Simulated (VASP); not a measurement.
# VS2 in VASP: further runs

VS2 is run at these levels: PBE+D3(BJ); tasks: single point.

Program: VASP 6.6.1. These are calculated values, not measurements. Logs are shortened: lines on timing, memory, paths and dates and some standing lists are left out, and cuts for length are marked.

### Step 1. The cell of the first run

The cell holds a slab with vacuum, 3 atoms: a = 3.303 Å, b = 3.303 Å, c = 32.000 Å, α = 90.00°, β = 90.00°, γ = 120.00°.

### Step 2. Single point, PBE+D3(BJ), collinear spin, ferromagnetic start

File INCAR:

```
SYSTEM = VS2
PREC     = Accurate       ! precision mode
ENCUT    = 400            ! plane-wave cutoff, eV
EDIFF    = 1E-6           ! SCF threshold, eV
ISMEAR   = 0              ! smearing method
SIGMA    = 0.1            ! smearing width, eV
LREAL    = .FALSE.        ! projectors in reciprocal space
LASPH    = .TRUE.         ! aspherical terms in the spheres
NELM     = 200            ! most SCF steps
ALGO     = Normal         ! electronic algorithm
ISIF     = 2              ! what is computed and relaxed
LWAVE    = .FALSE.        ! write WAVECAR
LCHARG   = .FALSE.        ! write CHGCAR
ISPIN    = 2              ! spin polarisation
MAGMOM   = 0.43 0 0       ! initial moments
LORBIT   = 11             ! projections on sites
LMAXMIX  = 4              ! l up to which the mixer works
LDIPOL   = .TRUE.       
IDIPOL   = 3            
DIPOL    = 0.5 0.5 0.500
GGA      = PE             ! functional
IVDW     = 12             ! dispersion correction
NBANDS   = 24             ! bands
GGA_COMPAT= .FALSE.      
NELMDL   = -8
```

File KPOINTS:

```
Automatic mesh
0
G
  15 15 1
  0 0 0
```

File POSCAR:

```
VS2
1.0
    3.3030000000      0.0000000000      0.0000000000
   -1.6515000000      2.8604819087      0.0000000000
    0.0000000000      0.0000000000     32.0000000000
V S
1 2
Direct
    0.0000000000      0.0000000000      0.5000000000
    0.3333333333      0.6666666667      0.5471250000
    0.6666666667      0.3333333333      0.4528750000
```

Potentials or basis: VASP PAW PBE potentials, release 64 (V_sv, S).

On the command line:

```bash
> cat potpaw_PBE.64/V_sv/POTCAR potpaw_PBE.64/S/POTCAR > POTCAR
> mpirun -np 1 vasp_std > vasp.out
```

OUTCAR:

```text
SYSTEM = VS2
   PREC = Accurate
   ENCUT = 400
   EDIFF = 1E-6
   ISMEAR = 0
   LREAL = .FALSE.
   LASPH = .TRUE.
   NELM = 200
   ISIF = 2
   ISPIN = 2
   LORBIT = 11
   GGA = PE
   IVDW = 12
   NELMDL = -8
 IVDW          = 12

 ion  position               nearest neighbor table
   1  0.000  0.000  0.500-   2 2.43   3 2.43   2 2.43   3 2.43   3 2.43   2 2.43
   2  0.333  0.667  0.547-   1 2.43   1 2.43   1 2.43
   3  0.667  0.333  0.453-   1 2.43   1 2.43   1 2.43

  LATTYP: Found a hexagonal cell.
 ALAT       =     3.3030000000
 C/A-ratio  =     9.6881622767

  Lattice vectors:

 A1 = (   3.3030000000,   0.0000000000,   0.0000000000)
 A2 = (  -1.6515000000,   2.8604819087,   0.0000000000)
 A3 = (   0.0000000000,   0.0000000000,  32.0000000000)

Analysis of symmetry for initial positions (statically):
=====================================================================
 Subroutine PRICEL returns:
 Original cell was already a primitive cell.

 Routine SETGRP: Setting up the symmetry group for a
 hexagonal supercell.

 Subroutine GETGRP returns: Found 12 space group operations
 (whereof 12 operations were pure point group operations)
 out of a pool of 24 trial point group operations.

The static configuration has the point symmetry D_3d.

Analysis of symmetry for dynamics (positions and initial velocities):
=====================================================================
 Subroutine PRICEL returns:
 Original cell was already a primitive cell.

 Routine SETGRP: Setting up the symmetry group for a
 hexagonal supercell.

 Subroutine GETGRP returns: Found 12 space group operations
 (whereof 12 operations were pure point group operations)
 out of a pool of 24 trial point group operations.

The dynamic configuration has the point symmetry D_3d.

Analysis of structural, dynamic, and magnetic symmetry:
=====================================================================
 Subroutine PRICEL returns:
 Original cell was already a primitive cell.

 Routine SETGRP: Setting up the symmetry group for a
 hexagonal supercell.

 Subroutine GETGRP returns: Found 12 space group operations
 (whereof 12 operations were pure point group operations)
 out of a pool of 24 trial point group operations.

The overall configuration has the point symmetry D_3d.

 Subroutine INISYM returns: Found 12 space group operations
 (whereof 12 operations are pure point group operations),
 and found     1 'primitive' translations

----------------------------------------------------------------------------------------

                                     Primitive cell

  volume of cell :     302.3415

  direct lattice vectors                    reciprocal lattice vectors
     3.303000000  0.000000000  0.000000000     0.302755071  0.174795722  0.000000000
    -1.651500000  2.860481909  0.000000000     0.000000000  0.349591444  0.000000000
     0.000000000  0.000000000 32.000000000     0.000000000  0.000000000  0.031250000

  length of vectors
     3.303000000  3.303000000 32.000000000     0.349591444  0.349591444  0.031250000

  position of ions in fractional coordinates (direct lattice)
     0.000000000  0.000000000  0.500000000
     0.333333333  0.666666667  0.547125000
     0.666666667  0.333333333  0.452875000

  ion indices of the primitive-cell ions
   primitive index   ion index
                 1           1
                 2           2
                 3           3

----------------------------------------------------------------------------------------

 KPOINTS: Automatic mesh

Automatic generation of k-mesh.
 Grid dimensions read from file:
 generate k-points for:   15   15    1

 Generating k-lattice:

  Cartesian coordinates                     Fractional coordinates (reciprocal lattice)
     0.020183671  0.011653048  0.000000000     0.066666667 -0.000000000  0.000000000
     0.000000000  0.023306096  0.000000000     0.000000000  0.066666667  0.000000000
     0.000000000  0.000000000  0.031250000     0.000000000  0.000000000  1.000000000

  Length of vectors
     0.023306096  0.023306096  0.031250000

  Shift w.r.t. Gamma in fractional coordinates (k-lattice)
     0.000000000  0.000000000  0.000000000

 Subroutine IBZKPT returns following result:
 ===========================================

 Found     27 irreducible k-points:

 Following reciprocal coordinates:
            Coordinates               Weight
  0.000000  0.000000  0.000000      1.000000
  0.066667  0.000000  0.000000      6.000000
  0.133333 -0.000000  0.000000      6.000000
  0.200000  0.000000  0.000000      6.000000
  0.266667 -0.000000  0.000000      6.000000
  0.333333  0.000000  0.000000      6.000000
[... 16 lines left out ...]
  0.333333  0.200000  0.000000     12.000000
  0.400000  0.200000  0.000000      6.000000
 [... further k-points ...]
   k-points           NKPTS =     27   k-points in BZ     NKDIM =     27   number of bands    NBANDS=     24
   number of dos      NEDOS =    301   number of ions     NIONS =      3
   total plane-waves  NPLWV = 120960
   dimension x,y,z NGX =    24 NGY =   24 NGZ =  210
   dimension x,y,z NGXF=    48 NGYF=   48 NGZF=  420
   ions per type =               1   2
   NGX,Y,Z   is equivalent  to a cutoff of  12.08, 12.08, 10.91 a.u.
   NGXF,Y,Z  is equivalent  to a cutoff of  24.16, 24.16, 21.82 a.u.
 SYSTEM =  VS2
   PREC   = accura    normal or accurate (medium, high low for compatibility)
   ISTART =      0    job   : 0-new  1-cont  2-samecut
   ICHARG =      2    charge: 1-file 2-atom 10-const
   ISPIN  =      2    spin polarized calculation?
   LNONCOLLINEAR =      F non collinear calculations
   LSORBIT =      F    spin-orbit coupling
   LASPH  =      T    aspherical Exc in radial PAW
   ENCUT  =  400.0 eV  29.40 Ry    5.42 a.u.   5.39  5.39 52.18*2*pi/ulx,y,z
   NELM   =    200;   NELMIN=  2; NELMDL= -8     # of ELM steps
   EDIFF  = 0.1E-05   stopping-criterion for ELM
   LREAL  =      F    real-space projection
[... 7 lines left out ...]
   TEBEG  =    0.0;   TEEND  =   0.0 temperature during run
   PSTRESS=    0.0 pullay stress
   NELECT =      25.0000    total number of electrons
   NUPDOWN=      -1.0000    fix difference up-down
   EMIN   =  10.00;   EMAX   =-10.00  energy-range for DOS
   EFERMI =   0.00;   METHOD = LEGACY
   ISMEAR =     0;   SIGMA  =   0.10  broadening in eV -4-tet -1-fermi 0-gaus
   EFERMI_NEDOS =   21; number of points for ismear=-14 and -15
   IALGO  =     38    algorithm
   IMIX   =      4    mixing-type and parameters
     AMIX     =   0.40;   BMIX     =  1.00
     AMIX_MAG =   1.60;   BMIX_MAG =  1.00
  volume/ion in A,a.u.               =     100.78       680.10
  Fermi-wavevector in a.u.,A,eV,Ry     =   0.713218  1.347786  6.921009  0.508680
  Thomas-Fermi vector in A             =   1.800798
   LORBIT       =     11    0 simple, 1 ext, 2 COOP (PROOUT), +10 PAW based schemes
   GGA     = PE    functional components
   LHFCALC =     F    Hartree Fock is set to
   AEXX    =    0.0000 exact exchange contribution
   IVDW    =    12    specifies the selected vdW correction
   LEPSILON=     F    determine dielectric tensor
   LRPA    =     F    only Hartree local field effects (RPA)
 spin polarized calculation
 Gauss-broadening in eV      SIGMA  =   0.10
  energy-cutoff  :      400.00
  volume of cell :      302.34
 maximum number of plane-waves:      5577
 NGX is ok and might be reduce to    24
   NGX = 11   NGY = 11   NGZ =105

 number of electron      24.9999999 magnetization       0.7329310

 dipolmoment           0.000000      0.000000     -0.000000 electrons x Angstroem

 Free energy of the ion-electron system (eV)
  ---------------------------------------------------
  ext. energy  EPLUGINS =         0.00000000
  ---------------------------------------------------
  free energy    TOTEN  =       -19.68051663 eV

  energy without entropy =      -19.67268298  energy(sigma->0) =      -19.67659980

 E-fermi :  -3.5546     XC(G=0):  -2.2469

 val. band max:       -3.5628595497   @ k =   0.4000   0.0667   0.0000
 cond. band min:      -3.4971551259   @ k =   0.2667  -0.0000   0.0000
 fundamental gap:      0.0657044238
 Fermi energy:        -3.5545818226

 spin component 1

 k-point     1 :       0.0000    0.0000    0.0000
  band No.  band energies     occupation
      1     -68.8967      1.00000
      2     -42.7105      1.00000
      3     -42.7105      1.00000
      4     -42.6399      1.00000
      5     -17.3559      1.00000
      6     -16.3194      1.00000
[... 16 lines left out ...]
     23       3.1400      0.00000
     24       3.3335      0.00000
[... 598 lines left out ...]
      2     -42.7878      1.00000
      3     -42.7505      1.00000
      4     -42.6230      1.00000
      5     -15.5269      1.00000
      6     -15.4646      1.00000
[... 16 lines left out ...]
     23       6.3327      0.00000
     24       6.5979      0.00000

 [... further k-points ...]

 spin component 2

 k-point     1 :       0.0000    0.0000    0.0000
  band No.  band energies     occupation
      1     -68.0722      1.00000
      2     -41.9197      1.00000
      3     -41.9197      1.00000
      4     -41.7704      1.00000
      5     -17.3968      1.00000
      6     -16.3939      1.00000
[... 16 lines left out ...]
     23       3.2155      0.00000
     24       3.3847      0.00000
[... 598 lines left out ...]
      2     -42.0004      1.00000
      3     -41.9613      1.00000
      4     -41.7521      1.00000
      5     -15.6015      1.00000
      6     -15.5427      1.00000
[... 16 lines left out ...]
     23       6.3478      0.00000
     24       6.6335      0.00000

 [... further k-points ...]

------------------------ aborting loop because EDIFF is reached ----------------------------------------

 vacuum level on the upper side and lower side of the slab       (xc-potential included)        -0.128        -0.128

 Edisp (eV)   -0.81004

 E8    (eV) :    -0.3480

  FORCE on cell =-STRESS in cart. coord.  units (eV):
  Direction    XX          YY          ZZ          XY          YZ          ZX
  --------------------------------------------------------------------------------------
  -------------------------------------------------------------------------------------
  Total      -3.77393    -3.77393    -3.53070     0.00000    -0.00000     0.00000
  in kB     -19.99892   -19.99892   -18.70998     0.00000    -0.00000     0.00000
  external pressure =      -19.57 kB  Pullay stress =        0.00 kB

 VOLUME and BASIS-vectors are now :
 -----------------------------------------------------------------------------
  energy-cutoff  :      400.00
  volume of cell :      302.34
      direct lattice vectors                 reciprocal lattice vectors
     3.303000000  0.000000000  0.000000000     0.302755071  0.174795722  0.000000000
    -1.651500000  2.860481909  0.000000000     0.000000000  0.349591444  0.000000000
     0.000000000  0.000000000 32.000000000     0.000000000  0.000000000  0.031250000

 POSITION                                       TOTAL-FORCE (eV/Angst)
 -----------------------------------------------------------------------------------
      0.00000      0.00000     16.00000         0.000000      0.000000      0.000000
     -0.00000      1.90699     17.50800         0.000000      0.000000     -1.119564
      1.65150      0.95349     14.49200        -0.000000      0.000000      1.119564
 -----------------------------------------------------------------------------------
    total drift:                                0.000000      0.000000      0.000000

  FREE ENERGIE OF THE ION-ELECTRON SYSTEM (eV)
  ---------------------------------------------------
  free  energy   TOTEN  =       -20.4905564484 eV

  energy  without entropy=      -20.4827228024  energy(sigma->0) =      -20.48663963

 vacuum level on the upper side and lower side of the slab         1.971         1.971

 total charge

# of ion       s       p       d       tot
------------------------------------------
    1        2.234   6.209   2.915  11.358
    2        1.365   2.299   0.000   3.664
    3        1.365   2.299   0.000   3.664
--------------------------------------------------
tot          4.965  10.807   2.915  18.687

 magnetization (x)

# of ion       s       p       d       tot
------------------------------------------
    1        0.011   0.006   0.794   0.811
    2       -0.002  -0.064   0.000  -0.066
    3       -0.002  -0.064   0.000  -0.066
--------------------------------------------------
tot          0.008  -0.122   0.794   0.679
```

Run time: 10 min. Hardware: 1 thread of Intel Xeon Platinum 8488C (Sapphire Rapids), shared host; peak memory 0.56 GiB.

Results:

```yaml
Free_energy: -20.4906 eV
Largest_force: 1.120 eV/Å
Net_moment: 0.73 μB per cell
Site_moments: V +0.81; S -0.07 μB
Valence_electrons_inside_the_program's_atomic_spheres: V 11.36; S 3.66
Dispersion_energy_per_atom: -0.270 eV
```

Forces on the atoms (eV/Å):
```
V    0.000  0.000  0.000
S    0.000  0.000 -1.120
S    0.000  0.000  1.120
```

With open d or f shells a metallic result of PBE can be an artefact of self-interaction; +U or a hybrid may open a gap.

### Step 3. Single point, PBE+D3(BJ), collinear spin, ferromagnetic start

File INCAR:

```
SYSTEM = VS2
PREC = Accurate
ENCUT = 400
EDIFF = 1E-6
ISMEAR = 0
SIGMA = 0.1
LREAL = .FALSE.
LASPH = .TRUE.
NELM = 200
ALGO = Normal
ISIF = 2
LWAVE = .FALSE.
LCHARG = .FALSE.
ISPIN = 2
MAGMOM = 0.43 0 0
LORBIT = 11
LMAXMIX = 4
LDIPOL = .TRUE.
IDIPOL = 3
DIPOL = 0.5 0.5 0.500
GGA = PE
IVDW = 12
NBANDS = 24
GGA_COMPAT = .FALSE.
NELMDL = -8
```

KPOINTS is that of step 2.

File POSCAR:

```
VS2
1.0
    3.3030000000      0.0000000000      0.0000000000
   -1.6515000000      2.8604819087      0.0000000000
    0.0000000000      0.0000000000     32.0000000000
V S
1 2
Direct
    0.0000000000      0.0000000000      0.5000000000
    0.3333333333      0.6666666667      0.5491250000
    0.6666666667      0.3333333333      0.4508750000
```

Potentials or basis: VASP PAW PBE potentials, release 64 (V_sv, S).

On the command line:

```bash
> cat potpaw_PBE.64/V_sv/POTCAR potpaw_PBE.64/S/POTCAR > POTCAR
> mpirun -np 1 vasp_std > vasp.out
```

It took 10 min on 1 thread of Intel Xeon Platinum 8488C (Sapphire Rapids), shared host; peak memory 0.56 GiB.

It converged, with:

| Item | Value |
| --- | --- |
| Free energy | -20.3028 eV |
| Largest force | 1.795 eV/Å |
| Net moment | 0.75 μB per cell |
| Site moments | V +0.86; S -0.08 μB |
| Valence electrons inside the program's atomic spheres | V 11.30; S 3.64 |
| Dispersion energy per atom | -0.266 eV |

Forces in eV/Å, atoms in the order of the input:
```
V    0.000  0.000  0.000
S    0.000  0.000 -1.795
S    0.000  0.000  1.795
```

Levels at points of the mesh, in eV from the Fermi level:
Spin up:
| k point | band 10 | band 11 | band 12 | band 13 | band 14 | band 15 | band 16 | band 17 |
| --- | --- | --- | --- | --- | --- | --- | --- | --- |
| (0.00, 0.00, 0.00) | -1.98 | -0.49 | -0.49 | -0.30 | 0.37 | 0.37 | 2.64 | 2.64 |
Spin down:
```csv
k point,band 8,band 9,band 10,band 11,band 12,band 13,band 14,band 15,band 16,band 17
"(0.00, 0.00, 0.00)",-2.16,-2.16,-2.00,0.23,0.23,0.42,0.42,0.52,2.80,2.80
```
